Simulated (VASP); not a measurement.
GaAs, 2 atoms in the cell. It takes space group F-43m (No. 216, cubic). The conventional cell has a = 5.670 Å, b = 5.670 Å, c = 5.670 Å, α = 90.00°, β = 90.00°, γ = 90.00°. Within 3.2 Å of Ga (site symmetry -43m) lie 4 As at 2.46 Å. As (site symmetry -43m) has 4 Ga at 2.46 Å within 3.2 Å. 

```yaml
Program: VASP 6.6.1
Task: single point
Functional: PBE
Potentials_or_basis: VASP PAW PBE potentials, release 64 (Ga_d, As)
Cutoff: 500 eV
k_mesh: 12 × 12 × 12
Occupations: gaussian, width 0.02 eV
Spin: no spin polarisation
Dipole_correction: no
Further_INCAR_settings: ALGO = Normal; EDIFF = 1e-06; NBANDS = 16
```

Potentials or basis: VASP PAW PBE potentials, release 64 (Ga_d, As).

Command:

```console
$ cat potpaw_PBE.64/Ga_d/POTCAR potpaw_PBE.64/As/POTCAR > POTCAR
$ mpirun -np 1 vasp_std > vasp.out
```

Hardware: 1 thread of Intel Xeon 8481C, on a shared host.

Problem. Estimate the wall time of this run.

Solution. Wall time 59 s on 1 thread of Intel Xeon 8481C (shared host), peak memory 0.2 GiB. Counts: scf iterations 12, k points 72.
